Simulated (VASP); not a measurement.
Cd2Te:

```
Cd Te
1.0
     3.79911    0.00000    0.00000
     0.00000    3.79911    0.00000
     0.00000    0.00000    6.29457
Cd Te
2 1
Direct
  0.50000 0.50000 0.81165
  0.50000 0.50000 0.18835
  0.00000 0.00000 0.00000
```

The cell was generated, and may not be a known phase.

```yaml
Program: VASP 6.6.1
Task: relaxation of cell and atoms
Functional: PBE
Potentials_or_basis: VASP PAW PBE potentials, release 64 (Cd, Te)
Cutoff: 500 eV
k_mesh: 5 × 5 × 3
Occupations: gaussian, width 0.2 eV
Spin: no spin polarisation
```

At the start: pressure 14.3 GPa; volume 30.28 Å³/atom.

Question: Where does the relaxation end?

Answer: Over 19 steps the energy falls by 769.1 meV/atom and the volume is 30.49 Å³/atom (+0.7 %); space group P4/mmm (No. 123, to 0.1 Å) before and after.

The path:
| step | energy change (eV) | largest force (eV/Å) | pressure (GPa) | volume (Å³) |
| --- | --- | --- | --- | --- |
| 1 | 0.0000 | 5.7400 | 14.26 | 90.85 |
| 2 | -1.1578 | 0.1466 | -3.96 | 131.01 |
| 3 | -1.4811 | 0.5728 | -1.13 | 112.33 |
| 4 | -1.4810 | 0.6075 | -1.00 | 111.87 |
| 5 | -1.5645 | 0.7506 | -1.00 | 108.92 |
| 6 | -1.8901 | 1.1553 | -0.66 | 100.16 |
| 7 | -2.0173 | 0.5806 | 6.33 | 83.09 |
| 8 | -2.0882 | 1.3470 | 0.62 | 93.73 |
| 9 | -2.1978 | 0.9900 | 2.44 | 88.38 |
| 10 | -2.1960 | 0.8492 | 2.92 | 87.45 |
| 11 | -2.2193 | 0.2447 | 2.87 | 87.44 |
| 12 | -2.2194 | 0.2565 | 2.87 | 87.44 |
| 13 | -2.2554 | 0.2225 | 1.89 | 89.11 |
| 14 | -2.2944 | 0.1664 | -0.07 | 93.17 |
| 15 | -2.2952 | 0.1602 | -0.33 | 93.81 |
| 16 | -2.2952 | 0.1591 | -0.39 | 93.94 |
| 17 | -2.2980 | 0.1418 | -0.33 | 93.69 |
| 18 | -2.3043 | 0.0947 | -0.15 | 92.95 |
| 19 | -2.3072 | 0.0080 | 0.27 | 91.46 |

Final structure:
```
Cd Te
1.0
     3.96309    0.00000    0.00000
     0.00000    3.96309    0.00000
     0.00000    0.00000    5.82329
Cd Te
2 1
Direct
  0.50000 0.50000 0.73392
  0.50000 0.50000 0.26608
  0.00000 0.00000 0.00000
```

The PBE cell relaxation behind this (3 atoms in its input) took 4.4 min of wall time on one MPI rank of Intel Xeon 8481C. The command was `mpirun -np 1 vasp_std > vasp.out`. The host was shared with other jobs.
